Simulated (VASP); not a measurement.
# Rh (P6_3/mmc) in VASP: a series of runs, part 2 of 2

VASP 6.6.1.

### Step 4. Relaxation of shape and atoms at fixed volume, LDA (13.58 Å³/atom)

This run uses another cell than the first one, of 13.58 Å³/atom.

INCAR

```
PREC = Accurate
ENCUT = 600
EDIFF = 1E-6
ISMEAR = -1
SIGMA = 0.15
LREAL = False
LASPH = True
NELM = 80
ALGO = Fast
ISIF = 4
LWAVE = False
LCHARG = False
GGA = CA
IBRION = 2
NSW = 80
EDIFFG = -0.001
```

KPOINTS

```
Automatic mesh
0
Gamma
  18 18 10
```

POSCAR

```
Rh
1.0
    2.6900199541      0.0000000000      0.0000000000
   -1.3450099770      2.3296256169      0.0000000000
    0.0000000000      0.0000000000      4.3347682224
Rh
2
Direct
    0.6666666667      0.3333333333      0.7500000000
    0.3333333333      0.6666666667      0.2500000000
```

Potentials or basis: VASP PAW LDA potentials, release 64 (Rh_pv).

Started as:

```console
cat potpaw_LDA.64/Rh_pv/POTCAR > POTCAR
mpirun -np 1 vasp_std > vasp.out
```

OUTCAR:

```text
PREC = Accurate
   ENCUT = 600
   EDIFF = 1E-6
   ISMEAR = -1
   LREAL = False
   LASPH = True
   NELM = 80
   ISIF = 4
   GGA = CA
   IBRION = 2
   NSW = 80
   EDIFFG = -0.001

 ion  position               nearest neighbor table
   1  0.667  0.333  0.750-   2 2.67   2 2.67   2 2.67   2 2.67   2 2.67   2 2.67
   2  0.333  0.667  0.250-   1 2.67   1 2.67   1 2.67   1 2.67   1 2.67   1 2.67

  LATTYP: Found a hexagonal cell.
 ALAT       =     2.6900199541
 C/A-ratio  =     1.6114260475

  Lattice vectors:

 A1 = (   2.6900199541,   0.0000000000,   0.0000000000)
 A2 = (  -1.3450099770,   2.3296256169,   0.0000000000)
 A3 = (   0.0000000000,   0.0000000000,   4.3347682224)

Analysis of symmetry for initial positions (statically):
=====================================================================
 Subroutine PRICEL returns:
 Original cell was already a primitive cell.

 Routine SETGRP: Setting up the symmetry group for a
 hexagonal supercell.

 Subroutine GETGRP returns: Found 24 space group operations
 (whereof 12 operations were pure point group operations)
 out of a pool of 24 trial point group operations.

[... 172 lines left out ...]
  --------------------------------------------------------------------------------------
  -------------------------------------------------------------------------------------
  Total       -0.8536217     -0.8536217     -0.8819923     -0.0000000      0.0000000      0.0000000
  in kB      -50.3464095    -50.3464095    -52.0197023     -0.0000000      0.0000000      0.0000000
  external PRESSURE =     -50.9041738 kB  Pullay stress =       0.0000000 kB
[... 275 lines left out ...]
--------------------------------------- Ionic step        9  -------------------------------------------

 number of electron      30.0000002 magnetization

 Free energy of the ion-electron system (eV)
  ---------------------------------------------------
  ext. energy  EPLUGINS =         0.00000000
  ---------------------------------------------------
  free energy    TOTEN  =       -17.39292355 eV

  energy without entropy =      -17.15944633  energy(sigma->0) =      -17.27618494

 E-fermi :  12.0189     XC(G=0): -14.4270

 val. band max:       12.0144414818   @ k =   0.3333   0.1111   0.2000
 cond. band min:      12.0214185275   @ k =   0.3889   0.0000   0.2000
 fundamental gap:      0.0069770457
 Fermi energy:        12.0189156630

 k-point     1 :       0.0000    0.0000    0.0000
  band No.  band energies     occupation
      1     -35.0325      2.00000
      2     -34.3354      2.00000
      3     -34.3354      2.00000
      4     -34.2275      2.00000
      5     -34.2192      2.00000
      6     -34.2192      2.00000
[... 505 lines left out ...]
      6     -34.3591      2.00000
[... 11 lines left out ...]
     18      18.5034      0.00000
     19      22.4176      0.00000

 [... further k-points ...]

------------------------ aborting loop because EDIFF is reached ----------------------------------------

  FORCE on cell =-STRESS in cart. coord.  units (eV):
  Direction    XX          YY          ZZ          XY          YZ          ZX
  --------------------------------------------------------------------------------------
  -------------------------------------------------------------------------------------
  Total       -0.8595758     -0.8595758     -0.8607261     -0.0000000      0.0000000      0.0000000
  in kB      -50.6975845    -50.6975845    -50.7654236     -0.0000000      0.0000000      0.0000000
  external PRESSURE =     -50.7201975 kB  Pullay stress =       0.0000000 kB
[... 17 lines left out ...]
  FREE ENERGIE OF THE ION-ELECTRON SYSTEM (eV)
  ---------------------------------------------------
  free  energy   TOTEN  =       -17.3929235501 eV

  energy  without entropy=      -17.1594463262  energy(sigma->0) =      -17.27618494

 reached required accuracy - stopping structural energy minimisation
```

Wall time 2.1 min (1 thread of Intel Xeon 6975P-C (Granite Rapids), shared host); peak memory 0.23 GiB.

Results:

| Property | Result |
| --- | --- |
| Free energy | -17.3929 eV |
| Energy gained by relaxing | 0.0 meV/atom |
| Ionic steps | 9 |
| Pressure after relaxing | -5.1 GPa |
| Band gap on the k mesh | zero (bands 15 and 16 overlap by 2.50 eV) |

Final structure:
```
Rh
1.0
     2.69057    0.00000    0.00000
    -1.34529    2.33010    0.00000
     0.00000    0.00000    4.33299
Rh
2
Direct
  0.66667 0.33333 0.75000
  0.33333 0.66667 0.25000
```

### Step 5. Single point, LDA

This run uses another cell than the first one, of 13.27 Å³/atom.

INCAR

```
SYSTEM = Rh
PREC = Accurate ; ENCUT = 500
EDIFF = 1E-6 ; ISMEAR = 0
SIGMA = 0.1 ; LREAL = .FALSE.
LASPH = .TRUE. ; NELM = 120
ALGO = Normal ; ISIF = 2
LWAVE = .FALSE. ; LCHARG = .FALSE.
GGA = CA ; NBANDS = 22
GGA_COMPAT = .FALSE.
```

KPOINTS

```
Automatic mesh
0
G
  18 18 10
  0 0 0
```

POSCAR

```
Rh
1.0
    2.6699684043      0.0000000000      0.0000000000
   -1.3349842021      2.3122604654      0.0000000000
    0.0000000000      0.0000000000      4.2988893602
Rh
2
Direct
    0.6666666667      0.3333333333      0.7500000000
    0.3333333333      0.6666666667      0.2500000000
```

Started as:

```console
cat potpaw_LDA.64/Rh_pv/POTCAR > POTCAR
mpirun -np 1 vasp_std > vasp.out
```

Wall time 62 s (1 thread of Intel Xeon 8481C, shared host); peak memory 0.2 GiB.

The run converged. Its results:

```
Free energy            : -17.2937 eV
Pressure               : 0.9 GPa
Band gap on the k mesh : zero (bands 15 and 16 overlap by 2.59 eV)
```

Levels at points of the mesh, in eV from the Fermi level:
```tsv
k point	band 11	band 12	band 13	band 14	band 15	band 16	band 17	band 18	band 19	band 20
(0.00, 0.00, 0.00)	-3.25	-2.68	-2.68	-2.09	-2.09	0.13	0.13	0.68	8.98	15.80
(0.50, 0.00, 0.00)	-2.88	-2.39	-2.34	0.43	0.68	0.77	3.12	5.28	10.52	11.08
(0.00, 0.00, 0.50)	-3.38	-3.38	-3.38	-3.38	-0.48	-0.48	-0.48	-0.48	14.97	14.97
(0.50, 0.00, 0.50)	-1.82	-1.82	-0.37	-0.37	0.64	0.64	2.69	2.69	9.62	9.62
```

### Step 6. The runs side by side

| task | cell | cutoff (eV) | smearing | gap on the mesh (eV) | pressure (GPa) |
| --- | --- | --- | --- | --- | --- |
| relaxation of shape and atoms at fixed volume | relaxed from a = 2.654, b = 2.654, c = 4.277 Å, angles 90.0, 90.0, 120.0°, 2 atoms | 600 | fermi-dirac 0.15 eV | none | 7.4 |
| relaxation of cell and atoms | relaxed from a = 2.670, b = 2.670, c = 4.299 Å, angles 90.0, 90.0, 120.0°, 2 atoms | 600 | fermi-dirac 0.15 eV | none | 0.0 |
| relaxation of shape and atoms at fixed volume | relaxed from a = 2.690, b = 2.690, c = 4.335 Å, angles 90.0, 90.0, 120.0°, 2 atoms | 600 | fermi-dirac 0.15 eV | none | -5.1 |
| single point | a = 2.670, b = 2.670, c = 4.299 Å, angles 90.0, 90.0, 120.0°, 2 atoms | 500 | gaussian 0.1 eV | none | 0.9 |

Alike in all rows: level LDA; potentials or basis VASP PAW LDA potentials, release 64 (Rh_pv); no spin polarisation; k mesh 18 × 18 × 10.

Absolute energies hang on the potentials; compare differences alone.
